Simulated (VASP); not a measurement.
# BaTiO3 (R3m) in VASP: single point with r2SCAN

Aim: the single point of BaTiO3 with r2SCAN.

All numbers are computed with VASP 6.6.1; they aren't measurements. Logs are shortened: lines on timing, memory, paths and dates and some standing lists are left out, and cuts for length are marked.

### Step 1. The cell of the first run

It takes space group R3m (No. 160, trigonal). Conventional cell: a = 5.680 Å, b = 5.680 Å, c = 6.994 Å, α = 90.00°, β = 90.00°, γ = 120.00°. Within 3.4 Å of Ba (site symmetry 3m) lie 12 O at 2.43 to 3.31 Å and 4 Ti at 3.14 to 3.38 Å. Ti (site symmetry 3m) has 6 O at 1.87 to 2.16 Å within 2.5 Å. O (site symmetry m) has 2 Ti at 1.87 to 2.16 Å and 1 Ba at 2.43 Å within 2.5 Å.

### Step 2. Single point, r2SCAN (atom 1 (Ba) moved -0.450 Å towards its neighbour atom 2 (Ti) at 3.403 Å)

POSCAR reads:

```
BaTiO3
1.0
    2.8400536833      1.6397057586      2.3314328269
   -2.8400536833      1.6397057586      2.3314328269
    0.0000000000     -3.2794115171      2.3314328269
Ba Ti O
1 1 3
Direct
    0.0671232222      0.0671232222      0.0671232222
    0.5162478494      0.5162478494      0.5162478494
    0.4897536543      0.4897536543      0.9801597377
    0.4897536543      0.9801597377      0.4897536543
    0.9801597377      0.4897536543      0.4897536543
```

INCAR.step1 reads:

```
SYSTEM = BaTiO3
  PREC = Accurate
  ENCUT = 1480
  ISMEAR = 0
  SIGMA = 0.05
  LREAL = .FALSE.
  LASPH = .TRUE.
  NELM = 120
  NBANDS = 28
  GGA = PE
  ALGO = Normal
  EDIFF = 1E-5
  LWAVE = .TRUE.
  LCHARG = .FALSE.
  GGA_COMPAT = .FALSE.
```

INCAR.step2 reads:

```
SYSTEM = BaTiO3
  PREC = Accurate
  ENCUT = 1480
  EDIFF = 1E-6
  ISMEAR = 0
  SIGMA = 0.05
  LREAL = .FALSE.
  LASPH = .TRUE.
  NELM = 120
  ALGO = Normal
  ISIF = 2
  LWAVE = .FALSE.
  LCHARG = .FALSE.
  METAGGA = R2SCAN
  LMIXTAU = .TRUE.
  NBANDS = 28
  ISTART = 1
  GGA_COMPAT = .FALSE.
```

KPOINTS reads:

```
regular mesh
0
G
  6 6 6
  0 0 0
```

Potentials or basis: VASP PAW PBE potentials, release 64 (Ba_sv, Ti_sv, O_h).

On the command line:

```
$ cat potpaw_PBE.64/Ba_sv/POTCAR potpaw_PBE.64/Ti_sv/POTCAR potpaw_PBE.64/O_h/POTCAR > POTCAR
$ cp INCAR.step1 INCAR
$ mpirun -np 1 vasp_std > vasp.out
$ cp INCAR.step2 INCAR
$ mpirun -np 1 vasp_std > vasp.out
```

OUTCAR:

```text
SYSTEM = BaTiO3
   PREC = Accurate
   ENCUT = 1480
   EDIFF = 1E-6
   ISMEAR = 0
   LREAL = .FALSE.
   LASPH = .TRUE.
   NELM = 120
   ISIF = 2
   METAGGA = R2SCAN
   ISTART = 1

 ion  position               nearest neighbor table
   1  0.067  0.067  0.067-   4 2.43   5 2.43   3 2.43   4 2.90   5 2.90   3 2.90   3 2.90   5 2.90
                             4 2.90   2 3.14   2 3.38   2 3.38   2 3.38   2 3.62   2 3.62   2 3.62
   2  0.516  0.516  0.516-   3 1.87   4 1.87   5 1.87   3 2.16   4 2.16   5 2.16   1 3.14   1 3.38
                             1 3.38   1 3.38   1 3.62   1 3.62   1 3.62
   3  0.490  0.490  0.980-   2 1.87   2 2.16   1 2.43   1 2.90   1 2.90
   4  0.490  0.980  0.490-   2 1.87   2 2.16   1 2.43   1 2.90   1 2.90
   5  0.980  0.490  0.490-   2 1.87   2 2.16   1 2.43   1 2.90   1 2.90

  LATTYP: Found a trigonal (rhomboedric) cell.
 ALAT       =     4.0236946859
 COS(alpha) =     0.0036015225

  Lattice vectors:

 A1 = (   2.8400536833,   1.6397057586,   2.3314328269)
 A2 = (  -2.8400536833,   1.6397057586,   2.3314328269)
 A3 = (   0.0000000000,  -3.2794115171,   2.3314328269)

Analysis of symmetry for initial positions (statically):
=====================================================================
 Subroutine PRICEL returns:
 Original cell was already a primitive cell.

 Routine SETGRP: Setting up the symmetry group for a
 trigonal (rhombohedral) supercell.

 Subroutine GETGRP returns: Found  6 space group operations
 (whereof  6 operations were pure point group operations)
 out of a pool of 12 trial point group operations.

The static configuration has the point symmetry C_3v.

Analysis of symmetry for dynamics (positions and initial velocities):
=====================================================================
 Subroutine PRICEL returns:
 Original cell was already a primitive cell.

 Routine SETGRP: Setting up the symmetry group for a
 trigonal (rhombohedral) supercell.

 Subroutine GETGRP returns: Found  6 space group operations
 (whereof  6 operations were pure point group operations)
 out of a pool of 12 trial point group operations.

The dynamic configuration has the point symmetry C_3v.

 Subroutine INISYM returns: Found  6 space group operations
 (whereof  6 operations are pure point group operations),
 and found     1 'primitive' translations

----------------------------------------------------------------------------------------

                                     Primitive cell

  volume of cell :      65.1428

  direct lattice vectors                    reciprocal lattice vectors
     2.840053683  1.639705759  2.331432827     0.176053010  0.101644253  0.142973595
    -2.840053683  1.639705759  2.331432827    -0.176053010  0.101644253  0.142973595
     0.000000000 -3.279411517  2.331432827     0.000000000 -0.203288506  0.142973595

  length of vectors
     4.023694686  4.023694686  4.023694686     0.248531015  0.248531015  0.248531015

  position of ions in fractional coordinates (direct lattice)
     0.067123222  0.067123222  0.067123222
     0.516247849  0.516247849  0.516247849
     0.489753654  0.489753654  0.980159738
     0.489753654  0.980159738  0.489753654
     0.980159738  0.489753654  0.489753654

  ion indices of the primitive-cell ions
   primitive index   ion index
                 1           1
                 2           2
                 3           3
                 4           4
                 5           5

----------------------------------------------------------------------------------------

 KPOINTS: regular mesh

Automatic generation of k-mesh.
 Grid dimensions read from file:
 generate k-points for:    6    6    6

 Generating k-lattice:

  Cartesian coordinates                     Fractional coordinates (reciprocal lattice)
     0.029342168  0.016940709  0.023828933     0.166666667 -0.000000000 -0.000000000
    -0.029342168  0.016940709  0.023828933    -0.000000000  0.166666667 -0.000000000
     0.000000000 -0.033881418  0.023828933    -0.000000000 -0.000000000  0.166666667

  Length of vectors
     0.041421836  0.041421836  0.041421836

  Shift w.r.t. Gamma in fractional coordinates (k-lattice)
     0.000000000  0.000000000  0.000000000

 Subroutine IBZKPT returns following result:
 ===========================================

 Found     32 irreducible k-points:

 Following reciprocal coordinates:
            Coordinates               Weight
  0.000000  0.000000  0.000000      1.000000
  0.166667 -0.000000 -0.000000      6.000000
  0.333333 -0.000000 -0.000000      6.000000
  0.500000 -0.000000 -0.000000      3.000000
  0.166667  0.166667 -0.000000      6.000000
  0.333333  0.166667 -0.000000     12.000000
[... 16 lines left out ...]
  0.500000  0.500000  0.166667      6.000000
 -0.333333  0.500000  0.166667     12.000000
 [... further k-points ...]
   k-points           NKPTS =     32   k-points in BZ     NKDIM =     32   number of bands    NBANDS=     28
   number of dos      NEDOS =    301   number of ions     NIONS =      5
   total plane-waves  NPLWV = 125000
   dimension x,y,z NGX =    50 NGY =   50 NGZ =   50
   dimension x,y,z NGXF=   100 NGYF=  100 NGZF=  100
   ions per type =               1   1   3
   NGX,Y,Z   is equivalent  to a cutoff of  20.66, 20.66, 20.66 a.u.
   NGXF,Y,Z  is equivalent  to a cutoff of  41.32, 41.32, 41.32 a.u.
 SYSTEM =  BaTiO3
   PREC   = accura    normal or accurate (medium, high low for compatibility)
   ISTART =      1    job   : 0-new  1-cont  2-samecut
   ICHARG =      0    charge: 1-file 2-atom 10-const
   ISPIN  =      1    spin polarized calculation?
   LNONCOLLINEAR =      F non collinear calculations
   LSORBIT =      F    spin-orbit coupling
   LASPH  =      T    aspherical Exc in radial PAW
   ENCUT  = 1480.0 eV 108.78 Ry   10.43 a.u.  12.62 12.62 12.62*2*pi/ulx,y,z
   NELM   =    120;   NELMIN=  2; NELMDL=  0     # of ELM steps
   EDIFF  = 0.1E-05   stopping-criterion for ELM
   LREAL  =      F    real-space projection
   EDIFFG = 0.1E-04   stopping-criterion for IOM
   NSW    =      0    number of steps for IOM
   IBRION =     -1    ionic relax: 0-MD 1-quasi-New 2-CG
   NFREE  =      0    steps in history (QN), initial steepest desc. (CG)
   ISIF   =      2    stress and relaxation
   ISYM   =      2    0-nonsym 1-usesym 2-fastsym
   POTIM  = 0.5000    time-step for ionic-motion
   TEBEG  =    0.0;   TEEND  =   0.0 temperature during run
   PSTRESS=    0.0 pullay stress
   NELECT =      40.0000    total number of electrons
   NUPDOWN=      -1.0000    fix difference up-down
   EMIN   =  10.00;   EMAX   =-10.00  energy-range for DOS
   EFERMI =   0.00;   METHOD = LEGACY
   ISMEAR =     0;   SIGMA  =   0.05  broadening in eV -4-tet -1-fermi 0-gaus
   EFERMI_NEDOS =   21; number of points for ismear=-14 and -15
   IALGO  =     38    algorithm
   IMIX   =      4    mixing-type and parameters
     AMIX     =   0.40;   BMIX     =  1.00
     AMIX_MAG =   1.60;   BMIX_MAG =  1.00
  volume/ion in A,a.u.               =      13.03        87.92
  Fermi-wavevector in a.u.,A,eV,Ry     =   1.391466  2.629490 26.343298  1.936178
  Thomas-Fermi vector in A             =   2.515302
   LORBIT       =      0    0 simple, 1 ext, 2 COOP (PROOUT), +10 PAW based schemes
   METAGGA = R2SCAN    functional components
   LHFCALC =     F    Hartree Fock is set to
   AEXX    =    0.0000 exact exchange contribution
   IVDW    =     0    specifies the selected vdW correction
   LEPSILON=     F    determine dielectric tensor
   LRPA    =     F    only Hartree local field effects (RPA)
 non-spin polarized calculation
 Gauss-broadening in eV      SIGMA  =   0.05
  energy-cutoff  :     1480.00
  volume of cell :       65.14
 maximum number of plane-waves:      8460
   NGX = 25   NGY = 25   NGZ = 25

 number of electron      40.0000002 magnetization

 Free energy of the ion-electron system (eV)
  ---------------------------------------------------
  ext. energy  EPLUGINS =         0.00000000
  ---------------------------------------------------
  free energy    TOTEN  =       -73.41851910 eV

  energy without entropy =      -73.41851910  energy(sigma->0) =      -73.41851910

 E-fermi :   3.9211     XC(G=0): -11.7554

 val. band max:        3.5657653085   @ k =   0.5000   0.5000   0.5000
 cond. band min:       6.3992606791   @ k =   0.0000   0.0000   0.0000
 fundamental gap:      2.8334953706
 Fermi energy:         3.9211210704

 k-point     1 :       0.0000    0.0000    0.0000
  band No.  band energies     occupation
      1     -54.9973      2.00000
      2     -30.2098      2.00000
      3     -30.1955      2.00000
      4     -30.1955      2.00000
      5     -21.6386      2.00000
      6     -14.1877      2.00000
[... 20 lines left out ...]
     27      10.1742      0.00000
     28      11.4961      0.00000

 k-point     2 :       0.1667   -0.0000   -0.0000
  band No.  band energies     occupation
      1     -54.9970      2.00000
      2     -30.2179      2.00000
      3     -30.2009      2.00000
      4     -30.1950      2.00000
      5     -21.6044      2.00000
      6     -14.2323      2.00000
[... 20 lines left out ...]
     27      10.4678      0.00000
     28      12.0783      0.00000

 k-point     3 :       0.3333   -0.0000   -0.0000
  band No.  band energies     occupation
      1     -54.9965      2.00000
      2     -30.2433      2.00000
      3     -30.2022      2.00000
      4     -30.1941      2.00000
      5     -21.5342      2.00000
      6     -14.3962      2.00000
[... 20 lines left out ...]
     27      11.2730      0.00000
     28      12.8313      0.00000

 k-point     4 :       0.5000   -0.0000   -0.0000
  band No.  band energies     occupation
      1     -54.9962      2.00000
      2     -30.2567      2.00000
      3     -30.2020      2.00000
      4     -30.1936      2.00000
      5     -21.4983      2.00000
      6     -14.4915      2.00000
[... 578 lines left out ...]
     27      12.0060      0.00000
     28      12.8485      0.00000

 k-point    23 :       0.5000    0.5000    0.1667
  band No.  band energies     occupation
      1     -54.9950      2.00000
      2     -30.2576      2.00000
      3     -30.2467      2.00000
      4     -30.2088      2.00000
      5     -21.3837      2.00000
      6     -13.9622      2.00000
[... 20 lines left out ...]
     27      12.7483      0.00000
     28      13.3638      0.00000

 k-point    24 :      -0.3333    0.5000    0.1667
  band No.  band energies     occupation
      1     -54.9952      2.00000
      2     -30.2550      2.00000
      3     -30.2370      2.00000
      4     -30.2091      2.00000
      5     -21.4069      2.00000
      6     -14.0546      2.00000
[... 20 lines left out ...]
     27      12.4357      0.00000
     28      13.4023      0.00000

 [... further k-points ...]

------------------------ aborting loop because EDIFF is reached ----------------------------------------

  FORCE on cell =-STRESS in cart. coord.  units (eV):
  Direction    XX          YY          ZZ          XY          YZ          ZX
  --------------------------------------------------------------------------------------
  -------------------------------------------------------------------------------------
  Total        2.5851403      2.5851403      6.6633255      0.0000000      0.0000000      0.0000000
  in kB       63.5811039     63.5811039    163.8834060      0.0000000      0.0000000      0.0000000
  external PRESSURE =      97.0152046 kB  Pullay stress =       0.0000000 kB

 VOLUME and BASIS-vectors are now :
 -----------------------------------------------------------------------------
  energy-cutoff  :     1480.00
  volume of cell :       65.14
      direct lattice vectors                 reciprocal lattice vectors
     2.840053683  1.639705759  2.331432827     0.176053010  0.101644253  0.142973595
    -2.840053683  1.639705759  2.331432827    -0.176053010  0.101644253  0.142973595
     0.000000000 -3.279411517  2.331432827     0.000000000 -0.203288506  0.142973595

 POSITION                                       TOTAL-FORCE (eV/Angst)
 -----------------------------------------------------------------------------------
      0.00000      0.00000      0.46948        -0.000000     -0.000000     -4.622383
      0.00000      0.00000      3.61079        -0.000000      0.000000      1.633251
      0.00000     -1.60824      4.56883        -0.000000      0.426180      0.996377
     -1.39278      0.80412      4.56883         0.369082     -0.213090      0.996377
      1.39278      0.80412      4.56883        -0.369082     -0.213090      0.996377
 -----------------------------------------------------------------------------------
    total drift:                               -0.000000     -0.000000     -0.000860

  FREE ENERGIE OF THE ION-ELECTRON SYSTEM (eV)
  ---------------------------------------------------
  free  energy   TOTEN  =       -73.4185191043 eV

  energy  without entropy=      -73.4185191043  energy(sigma->0) =      -73.41851910
```

Run time: 8.1 min. Hardware: 1 thread of Intel Xeon 6975P-C (Granite Rapids), shared host; peak memory 0.58 GiB.

What came out:

- Free energy: -73.4185 eV
- Pressure: 9.7 GPa
- Largest force: 4.622 eV/Å
- Band gap on the k mesh: 2.83 eV (least direct gap 3.30 eV)

Forces on the atoms (eV/Å):
```
Ba   0.000  0.000 -4.622
Ti   0.000  0.000  1.633
O    0.000  0.426  0.996
O    0.369 -0.213  0.996
O   -0.369 -0.213  0.996
```

Caveat: the cell differs from its parent crystal (atom 1 (Ba) moved -0.450 Å towards its neighbour atom 2 (Ti) at 3.403 Å); the stress differs along the axes, from 6 to 16 GPa; the PAW data sets were made with another functional, which shifts forces and pressure a little; spin-orbit coupling is left out, which moves the levels of the heavy elements. A k mesh can miss the band edges.
